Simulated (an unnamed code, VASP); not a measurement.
Two plane-wave programs on Ti3W

```
Ti W
1.0
     5.58228    0.00000    0.00000
    -2.79114    4.83439    0.00000
     0.00000    0.00000    4.48064
Ti W
6 2
Direct
  0.83300 0.66600 0.25000
  0.16700 0.83300 0.75000
  0.33400 0.16700 0.25000
  0.16700 0.33400 0.75000
  0.83300 0.16700 0.25000
  0.66600 0.83300 0.75000
  0.33333 0.66667 0.25000
  0.66667 0.33333 0.75000
```

Alike in both runs: task single point; functional PBE; k mesh 6 × 6 × 4; occupations gaussian, width 0.1 eV; no spin polarisation.

|  | VASP | unnamed code |
| --- | --- | --- |
| version | VASP 6.6.1 | unnamed code |
| potentials or method | VASP PAW PBE potentials, release 64 (Ti_sv, W_sv) | scalar-relativistic, plane waves, PAW |
| plane-wave cutoff (eV) | 550 | 420 |
| valence electrons in the cell | 100 | 100 |

|  | VASP | unnamed code | unnamed code less VASP |
| --- | --- | --- | --- |
| gap on the k mesh at the Fermi level (eV) | none | none | - |
| pressure (GPa) | 19.3 | 19.6 | +0.30 |
| traceless stress, the component that is largest in VASP (GPa) | 1.93 | 1.94 | +0.015 |
| rms of the force components (eV/Å) | 0.065 | 0.069 | +0.0040 |

Atom by atom the forces differ by 0.004 eV/Å (rms over components). A gap of «none» marks a metal or a gap that the smearing closes.

Neither program's run includes spin-orbit coupling.

How long it took:

- unnamed code: 9.3 s of wall time on 1 thread of an Arm Neoverse V1, started by `dft run input.yaml --threads 1 --pin off --max-ram 2560MiB --backend cpu --events-out ev --progress --plain --runs-dir out`.

Each run was timed once on a host shared with other jobs, which can slow it. A time includes anything else that the run computed. The unnamed code was a development build.
